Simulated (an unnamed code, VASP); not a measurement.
One calculation of InAs, two programs

The input INCAR:

```
SYSTEM = InAs
ALGO = Normal
EDIFF = 1E-6
ENCUT = 500
GGA = CA
GGA_COMPAT = .FALSE.
ISIF = 2
ISMEAR = 0
LASPH = .TRUE.
LCHARG = .FALSE.
LREAL = .FALSE.
LWAVE = .FALSE.
NBANDS = 16
NELM = 120
PREC = Accurate
SIGMA = 0.1
```

KPOINTS

```
k-points
0
G
  12 12 12
  0 0 0
```

The input POSCAR:

```
InAs
1.0
    0.0000000000      3.0129534732      3.0129534732
    3.0129534732      0.0000000000      3.0129534732
    3.0129534732      3.0129534732      0.0000000000
In As
1 1
Direct
    0.0000000000      0.0000000000      0.0000000000
    0.2500000000      0.2500000000      0.2500000000
```

Input for the unnamed code:

```yaml
crystal:
  lattice:
    - [0.0, 3.0129534736, 3.0129534736]
    - [3.0129534736, 0.0, 3.0129534736]
    - [3.0129534736, 3.0129534736, 0.0]
  atoms:
    - { symbol: In, position: [0.0, 0.0, 0.0] }
    - { symbol: As, position: [0.25, 0.25, 0.25] }
basis:
  ecutwfc: 420
kpoints:
  mp_grid: { grid: [12, 12, 12] }
  band_path:
    path:
      - [[0.0, 0.0, 0.0], [-0.5, -0.5, 0.0], [-0.375, -0.375, 0.25]]
      - [[-0.375, 0.0, 0.375], [0.0, 0.0, 0.0], [0.0, 0.0, 0.5], [-0.5, -0.25, 0.25], [-0.5, -0.5, 0.0]]
    npoints: 10
hamiltonian:
  xc: lda
  pseudopotentials: { kind: paw, paw: { folder: soft_1 } }
scf:
  occupations: { method: gaussian, width: 0.1 }
  n_extra_bands: 7
output:
  forces: true
  stress: true
  eigenvalues: true
  dos: { projected: false, de: 0.02, nscf_kmesh: { grid: [18, 18, 18] } }
  write_density: true
  write_potential: true
  elf: true
  volumetric_format: npy
```

Alike in both runs: task single point; functional LDA; k mesh 12 × 12 × 12; occupations gaussian, width 0.1 eV; no spin polarisation.

|  | VASP | unnamed code |
| --- | --- | --- |
| version | VASP 6.6.1 | unnamed code |
| potentials or method | VASP PAW LDA potentials, release 64 (In_d, As), cutoff 500 eV | scalar-relativistic, plane waves, PAW |
| valence electrons in the cell | 18 | 28 |

VASP gave:

```
gap on the k mesh at the Fermi level (eV) : none
pressure (GPa)                            : 0.1
```

Which values does the unnamed code return?

gap on the k mesh at the Fermi level (eV): none; pressure (GPa): 0.0.

LDA's correlation is that of Perdew and Zunger in VASP and of Perdew and Wang (1992) in the unnamed code. A gap of «none» marks a metal or a gap that the smearing closes. VASP's potentials hold 18 valence electrons a cell and the unnamed code's 28, so a difference there can come from the potentials and not from the codes.

Cost of the runs:

- unnamed code: 7.8 s of wall time on 2 threads of an AMD EPYC 7R13 (Zen 3), started by `dft run input.yaml --threads 2 --pin off --max-ram 32768MiB --backend cpu --events-out ev --progress --plain --runs-dir out`.

Each run was timed once on a host shared with other jobs, which can slow it. A run may also have computed things that aren't shown. The unnamed code was a development build.
